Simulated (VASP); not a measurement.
CdS:

```xyz
2
Lattice="0.0000 2.9165 2.9165 2.9165 0.0000 2.9165 2.9165 2.9165 0.0000" Properties=species:S:1:pos:R:3 pbc="T T T"
Cd    0.0000    0.0000    0.0000
S     1.4583    1.4583    1.4583
```

```yaml
Program: VASP 6.6.1
Task: relaxation of volume and atoms at fixed shape
Functional: LDA
Potentials_or_basis: VASP PAW LDA potentials, release 64 (Cd, S)
Cutoff: 500 eV
k_mesh: 6 × 6 × 6
Occupations: gaussian, width 0.01 eV
Spin: no spin polarisation
```

At the start: pressure -2.0 GPa; volume 24.81 Å³/atom.

**Question.** Where does the relaxation end?

**Answer.** Over 3 steps the energy falls by 4.9 meV/atom and the volume is 24.04 Å³/atom (-3.1 %); space group F-43m (No. 216, to 0.1 Å) before and after.

The path:
| step | energy change (eV) | largest force (eV/Å) | pressure (GPa) | volume (Å³) |
| --- | --- | --- | --- | --- |
| 1 | 0.0000 | 0.0000 | -1.99 | 49.62 |
| 2 | -0.0079 | 0.0000 | 0.95 | 47.43 |
| 3 | -0.0098 | 0.0000 | 0.00 | 48.08 |

Final structure:
```xyz
2
Lattice="0.0000 2.8861 2.8861 2.8861 0.0000 2.8861 2.8861 2.8861 0.0000" Properties=species:S:1:pos:R:3 pbc="T T T"
Cd    0.0000    0.0000    0.0000
S     1.4430    1.4430    1.4430
```

The LDA cell relaxation behind this (2 atoms in its input) needed 21 s on one MPI rank of Intel Xeon 8481C. Command: `mpirun -np 1 vasp_std > vasp.out`. The host was shared with other jobs, which can slow a run.
